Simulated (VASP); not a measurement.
Runs of VASP 6.6.1 on Ta. The structure is that of space group Fm-3m (No. 225), or close to it. The cells are those of the table. This isn't the form of Ta at room conditions, which is bcc.

```csv
cell,gap on the mesh (eV),pressure (GPa)
"a = 2.601 Å, angles 60.0°, 1 atom",none,(b)
"a = 2.325 Å, angles 60.0°, 1 atom",none,528.8
"a = 2.471 Å, angles 60.0°, 1 atom",none,275.4
"a = 2.929 Å, angles 60.0°, 1 atom",none,(a)
"a = 2.828 Å, angles 60.0°, 1 atom",none,28.1
"a = 2.719 Å, angles 60.0°, 1 atom",none,72.1
```

Alike in all rows: task single point; level LDA; potentials or basis VASP PAW LDA potentials, release 64 (Ta_pv); no spin polarisation; k mesh 16 × 16 × 16; cutoff (eV) 500; smearing fermi-dirac 0.1 eV.

Q: Fill in the values left out.

A: (a) 0.7; (b) 144.2.

Caveats: spin-orbit coupling is left out, which moves the levels of the heavy elements; the cell stands under pressure (at least some runs).

A k mesh can miss the band edges, and the runs leave out spin-orbit coupling on Ta.

A gap of «none» marks levels without a gap at the run's occupations.

Timing: 6 timed runs behind this (LDA single point) took 8.1 to 32 s of wall time each (median 14 s), on one MPI rank of Intel Xeon 8481C. Launch command: `mpirun -np 1 vasp_std > vasp.out`. The hosts were shared, so the times are rough.
